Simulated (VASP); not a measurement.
# HgTe (P3_121) in VASP: single point with LDA

Aim: the single point of HgTe with LDA.

All numbers are computed with VASP 6.6.1; they aren't measurements. Logs are shortened: lines on timing, memory, paths and dates and some standing lists are left out, and cuts for length are marked.

### 1 The cell of the first run

It takes space group P3_121 (No. 152, trigonal). The conventional cell has a = 4.655 Å, b = 4.655 Å, c = 10.423 Å, α = 90.00°, β = 90.00°, γ = 120.00°. Within 3.7 Å of Hg (site symmetry 2) lie 6 Te at 2.72 to 3.69 Å. Within 3.7 Å of Te (site symmetry 2) lie 6 Hg at 2.72 to 3.69 Å.

### 2 Single point, LDA

INCAR

```
SYSTEM = HgTe
PREC = Accurate
ENCUT = 500
EDIFF = 1E-6
ISMEAR = 0
SIGMA = 0.1
LREAL = .False.
LASPH = .True.
NELM = 120
ALGO = Normal
ISIF = 2
LWAVE = .False.
LCHARG = .False.
GGA = CA
NBANDS = 36
GGA_COMPAT = .False.
```

KPOINTS

```
Automatic mesh
0
Gamma
  6 6 2
  0 0 0
```

POSCAR

```
HgTe
1.0
    4.6554375016      0.0000000000      0.0000000000
   -2.3277187508      4.0317271421      0.0000000000
    0.0000000000      0.0000000000     10.4231886400
Hg Te
3 3
Direct
    0.3161415300      0.3161415300      0.0000000000
    0.0000000000      0.6838584700      0.6666666700
    0.6838584700      0.0000000000      0.3333333300
    0.4855709500      0.4855709500      0.5000000000
    0.0000000000      0.5144290500      0.1666666700
    0.5144290500      0.0000000000      0.8333333300
```

Potentials or basis: VASP PAW LDA potentials, release 64 (Hg, Te).

Run with:

```sh
cat potpaw_LDA.64/Hg/POTCAR potpaw_LDA.64/Te/POTCAR > POTCAR
mpirun -np 1 vasp_std > vasp.out
```

OUTCAR:

```text
SYSTEM = HgTe
   PREC = Accurate
   ENCUT = 500
   EDIFF = 1E-6
   ISMEAR = 0
   LREAL = .False.
   LASPH = .True.
   NELM = 120
   ISIF = 2
   GGA = CA

 ion  position               nearest neighbor table
   1  0.316  0.316  0.000-   6 2.72   5 2.72   6 3.33   5 3.33   5 3.69   6 3.69
   2  0.000  0.684  0.667-   6 2.72   4 2.72   6 3.33   4 3.33   6 3.69   4 3.69
   3  0.684  0.000  0.333-   5 2.72   4 2.72   5 3.33   4 3.33   5 3.69   4 3.69
   4  0.486  0.486  0.500-   3 2.72   2 2.72   3 3.33   2 3.33   2 3.69   3 3.69
   5  0.000  0.514  0.167-   3 2.72   1 2.72   3 3.33   1 3.33   3 3.69   1 3.69
   6  0.514  0.000  0.833-   2 2.72   1 2.72   2 3.33   1 3.33   2 3.69   1 3.69

  LATTYP: Found a hexagonal cell.
 ALAT       =     4.6554375016
 C/A-ratio  =     2.2389278422

  Lattice vectors:

 A1 = (   4.6554375016,   0.0000000000,   0.0000000000)
 A2 = (  -2.3277187508,   4.0317271421,   0.0000000000)
 A3 = (   0.0000000000,   0.0000000000,  10.4231886400)

Analysis of symmetry for initial positions (statically):
=====================================================================
 Subroutine PRICEL returns:
 Original cell was already a primitive cell.

 Routine SETGRP: Setting up the symmetry group for a
 hexagonal supercell.

 Subroutine GETGRP returns: Found  6 space group operations
 (whereof  2 operations were pure point group operations)
 out of a pool of 24 trial point group operations.

The static configuration has the point symmetry C_2 .
 The point group associated with its full space group is D_3 .

Analysis of symmetry for dynamics (positions and initial velocities):
=====================================================================
 Subroutine PRICEL returns:
 Original cell was already a primitive cell.

 Routine SETGRP: Setting up the symmetry group for a
 hexagonal supercell.

 Subroutine GETGRP returns: Found  6 space group operations
 (whereof  2 operations were pure point group operations)
 out of a pool of 24 trial point group operations.

The dynamic configuration has the point symmetry C_2 .
 The point group associated with its full space group is D_3 .

 Subroutine INISYM returns: Found  6 space group operations
 (whereof  2 operations are pure point group operations),
 and found     1 'primitive' translations

----------------------------------------------------------------------------------------

                                     Primitive cell

  volume of cell :     195.6376

  direct lattice vectors                    reciprocal lattice vectors
     4.655437502  0.000000000  0.000000000     0.214802583  0.124016329  0.000000000
    -2.327718751  4.031727142  0.000000000     0.000000000  0.248032658  0.000000000
     0.000000000  0.000000000 10.423188640     0.000000000  0.000000000  0.095939931

  length of vectors
     4.655437502  4.655437502 10.423188640     0.248032658  0.248032658  0.095939931

  position of ions in fractional coordinates (direct lattice)
     0.316141530  0.316141530  0.000000000
     0.000000000  0.683858470  0.666666670
     0.683858470  0.000000000  0.333333330
     0.485570950  0.485570950  0.500000000
     0.000000000  0.514429050  0.166666670
     0.514429050  0.000000000  0.833333330

  ion indices of the primitive-cell ions
   primitive index   ion index
                 1           1
                 2           2
                 3           3
                 4           4
                 5           5
                 6           6

----------------------------------------------------------------------------------------

 KPOINTS: Automatic mesh

Automatic generation of k-mesh.
 Grid dimensions read from file:
 generate k-points for:    6    6    2

 Generating k-lattice:

  Cartesian coordinates                     Fractional coordinates (reciprocal lattice)
     0.035800430  0.020669388  0.000000000     0.166666667 -0.000000000  0.000000000
     0.000000000  0.041338776  0.000000000     0.000000000  0.166666667  0.000000000
     0.000000000  0.000000000  0.047969966     0.000000000  0.000000000  0.500000000

  Length of vectors
     0.041338776  0.041338776  0.047969966

  Shift w.r.t. Gamma in fractional coordinates (k-lattice)
     0.000000000  0.000000000  0.000000000

 Subroutine IBZKPT returns following result:
 ===========================================

 Found     14 irreducible k-points:

 Following reciprocal coordinates:
            Coordinates               Weight
  0.000000  0.000000  0.000000      1.000000
  0.166667 -0.000000  0.000000      6.000000
  0.333333 -0.000000  0.000000      6.000000
  0.500000 -0.000000  0.000000      3.000000
  0.166667  0.166667  0.000000      6.000000
  0.333333  0.166667  0.000000     12.000000
  0.333333  0.333333  0.000000      2.000000
  0.000000  0.000000  0.500000      1.000000
  0.166667 -0.000000  0.500000      6.000000
  0.333333 -0.000000  0.500000      6.000000
  0.500000 -0.000000  0.500000      3.000000
  0.166667  0.166667  0.500000      6.000000
  0.333333  0.166667  0.500000     12.000000
  0.333333  0.333333  0.500000      2.000000
   k-points           NKPTS =     14   k-points in BZ     NKDIM =     14   number of bands    NBANDS=     36
   number of dos      NEDOS =    301   number of ions     NIONS =      6
   total plane-waves  NPLWV = 103680
   dimension x,y,z NGX =    36 NGY =   36 NGZ =   80
   dimension x,y,z NGXF=    72 NGYF=   72 NGZF=  160
   ions per type =               3   3
   NGX,Y,Z   is equivalent  to a cutoff of  12.86, 12.86, 12.76 a.u.
   NGXF,Y,Z  is equivalent  to a cutoff of  25.71, 25.71, 25.52 a.u.
 SYSTEM =  HgTe
   PREC   = accura    normal or accurate (medium, high low for compatibility)
   ISTART =      0    job   : 0-new  1-cont  2-samecut
   ICHARG =      2    charge: 1-file 2-atom 10-const
   ISPIN  =      1    spin polarized calculation?
   LNONCOLLINEAR =      F non collinear calculations
   LSORBIT =      F    spin-orbit coupling
   LASPH  =      T    aspherical Exc in radial PAW
   ENCUT  =  500.0 eV  36.75 Ry    6.06 a.u.   8.49  8.49 19.00*2*pi/ulx,y,z
   NELM   =    120;   NELMIN=  2; NELMDL= -5     # of ELM steps
   EDIFF  = 0.1E-05   stopping-criterion for ELM
   LREAL  =      F    real-space projection
   EDIFFG = 0.1E-04   stopping-criterion for IOM
   NSW    =      0    number of steps for IOM
   IBRION =     -1    ionic relax: 0-MD 1-quasi-New 2-CG
   NFREE  =      0    steps in history (QN), initial steepest desc. (CG)
   ISIF   =      2    stress and relaxation
   ISYM   =      2    0-nonsym 1-usesym 2-fastsym
   POTIM  = 0.5000    time-step for ionic-motion
   TEBEG  =    0.0;   TEEND  =   0.0 temperature during run
   PSTRESS=    0.0 pullay stress
   NELECT =      54.0000    total number of electrons
   NUPDOWN=      -1.0000    fix difference up-down
   EMIN   =  10.00;   EMAX   =-10.00  energy-range for DOS
   EFERMI =   0.00;   METHOD = LEGACY
   ISMEAR =     0;   SIGMA  =   0.10  broadening in eV -4-tet -1-fermi 0-gaus
   EFERMI_NEDOS =   21; number of points for ismear=-14 and -15
   IALGO  =     38    algorithm
   IMIX   =      4    mixing-type and parameters
     AMIX     =   0.40;   BMIX     =  1.00
     AMIX_MAG =   1.60;   BMIX_MAG =  1.00
  volume/ion in A,a.u.               =      32.61       220.04
  Fermi-wavevector in a.u.,A,eV,Ry     =   1.065914  2.014285 15.458556  1.136172
  Thomas-Fermi vector in A             =   2.201481
   LORBIT       =      0    0 simple, 1 ext, 2 COOP (PROOUT), +10 PAW based schemes
   GGA     = CA    functional components
   LHFCALC =     F    Hartree Fock is set to
   AEXX    =    0.0000 exact exchange contribution
   IVDW    =     0    specifies the selected vdW correction
   LEPSILON=     F    determine dielectric tensor
   LRPA    =     F    only Hartree local field effects (RPA)
 non-spin polarized calculation
 Gauss-broadening in eV      SIGMA  =   0.10
  energy-cutoff  :      500.00
  volume of cell :      195.64
 maximum number of plane-waves:      5018
 NGX is ok and might be reduce to    36
   NGX = 17   NGY = 17   NGZ = 39

 number of electron      53.9999996 magnetization

 Free energy of the ion-electron system (eV)
  ---------------------------------------------------
  ext. energy  EPLUGINS =         0.00000000
  ---------------------------------------------------
  free energy    TOTEN  =       -14.61859137 eV

  energy without entropy =      -14.61859073  energy(sigma->0) =      -14.61859105

 E-fermi :   3.3395     XC(G=0):  -9.4203

 val. band max:        3.0599688653   @ k =   0.0000   0.0000   0.5000
 cond. band min:       3.6190955522   @ k =   0.0000   0.0000   0.0000
 fundamental gap:      0.5591266868
 Fermi energy:         3.3394998473

 k-point     1 :       0.0000    0.0000    0.0000
  band No.  band energies     occupation
      1      -8.8673      2.00000
      2      -8.0218      2.00000
      3      -8.0218      2.00000
      4      -4.2515      2.00000
      5      -4.2515      2.00000
      6      -3.9814      2.00000
[... 28 lines left out ...]
     35       7.4875      0.00000
     36       8.2235      0.00000

 k-point     2 :       0.1667   -0.0000    0.0000
  band No.  band energies     occupation
      1      -8.7404      2.00000
      2      -8.0037      2.00000
      3      -7.9684      2.00000
      4      -4.2784      2.00000
      5      -4.2635      2.00000
      6      -3.9508      2.00000
[... 28 lines left out ...]
     35       7.7107      0.00000
     36       8.2048      0.00000

 k-point     3 :       0.3333   -0.0000    0.0000
  band No.  band energies     occupation
      1      -8.4405      2.00000
      2      -7.9909      2.00000
      3      -7.8571      2.00000
      4      -4.2699      2.00000
      5      -4.2347      2.00000
      6      -3.9482      2.00000
[... 28 lines left out ...]
     35       8.5161      0.00000
     36       8.9282      0.00000
[... 352 lines left out ...]
 k-point    13 :       0.3333    0.1667    0.5000
  band No.  band energies     occupation
      1      -8.1941      2.00000
      2      -8.0989      2.00000
      3      -7.7670      2.00000
      4      -4.5038      2.00000
      5      -3.9140      2.00000
      6      -3.8653      2.00000
[... 28 lines left out ...]
     35       8.4692      0.00000
     36       9.1382      0.00000

 k-point    14 :       0.3333    0.3333    0.5000
  band No.  band energies     occupation
      1      -8.0701      2.00000
      2      -8.0701      2.00000
      3      -7.8078      2.00000
      4      -4.4952      2.00000
      5      -3.8533      2.00000
      6      -3.8533      2.00000
[... 28 lines left out ...]
     35       8.8716      0.00000
     36       8.8716      0.00000

------------------------ aborting loop because EDIFF is reached ----------------------------------------

  FORCE on cell =-STRESS in cart. coord.  units (eV):
  Direction    XX          YY          ZZ          XY          YZ          ZX
  --------------------------------------------------------------------------------------
  -------------------------------------------------------------------------------------
  Total       -3.4887415     -3.4887415     -3.8588638      0.0000000      0.0000000      0.0000000
  in kB      -28.5711122    -28.5711122    -31.6022352      0.0000000      0.0000000      0.0000000
  external PRESSURE =     -29.5814865 kB  Pullay stress =       0.0000000 kB

 VOLUME and BASIS-vectors are now :
 -----------------------------------------------------------------------------
  energy-cutoff  :      500.00
  volume of cell :      195.64
      direct lattice vectors                 reciprocal lattice vectors
     4.655437502  0.000000000  0.000000000     0.214802583  0.124016329  0.000000000
    -2.327718751  4.031727142  0.000000000     0.000000000  0.248032658  0.000000000
     0.000000000  0.000000000 10.423188640     0.000000000  0.000000000  0.095939931

 POSITION                                       TOTAL-FORCE (eV/Angst)
 -----------------------------------------------------------------------------------
      0.73589      1.27460      0.00000         0.017047      0.029526      0.000000
     -1.59183      2.75713      6.94879         0.017047     -0.029526     -0.000000
      3.18366      0.00000      3.47440        -0.034094      0.000000      0.000000
      1.13027      1.95769      5.21159         0.030265      0.052421      0.000000
     -1.19745      2.07404      1.73720         0.030265     -0.052421      0.000000
      2.39489      0.00000      8.68599        -0.060530      0.000000      0.000000
 -----------------------------------------------------------------------------------
    total drift:                                0.000014     -0.000017      0.000000

  FREE ENERGIE OF THE ION-ELECTRON SYSTEM (eV)
  ---------------------------------------------------
  free  energy   TOTEN  =       -14.6185913680 eV

  energy  without entropy=      -14.6185907342  energy(sigma->0) =      -14.61859105
```

Run time: 97 s. Hardware: 1 thread of Intel Xeon 8481C, shared host; peak memory 0.28 GiB.

What came out:

| Quantity | Value |
| --- | --- |
| Free energy | -14.6186 eV |
| Pressure | -3.0 GPa |
| Largest force | 0.061 eV/Å |
| Band gap on the k mesh | 0.56 eV (least direct gap 0.74 eV) |

Forces on the atoms (eV/Å):
```
Hg   0.017  0.030  0.000
Hg   0.017 -0.030  0.000
Hg  -0.034  0.000  0.000
Te   0.030  0.052  0.000
Te   0.030 -0.052  0.000
Te  -0.061  0.000  0.000
```

Levels at points of the mesh, in eV from the valence-band top:
```
           k point  band 23  band 24  band 25  band 26  band 27  band 28  band 29  band 30  band 31  band 32
(0.00, 0.00, 0.00)    -1.23    -1.23    -0.20    -0.18    -0.18     0.56     2.09     2.09     3.01     3.01
(0.50, 0.00, 0.00)    -2.37    -2.03    -1.33    -1.06    -0.89     0.66     1.49     1.72     2.51     4.25
(0.00, 0.00, 0.50)    -1.27    -1.27    -0.27    -0.27     0.00     1.38     1.38     2.01     2.60     3.97
(0.50, 0.00, 0.50)    -2.35    -2.03    -1.93    -1.07    -0.80     0.94     1.54     2.27     2.57     3.63
```

Caveat: spin-orbit coupling is left out, which moves the levels of the heavy elements. A k mesh can miss the band edges.
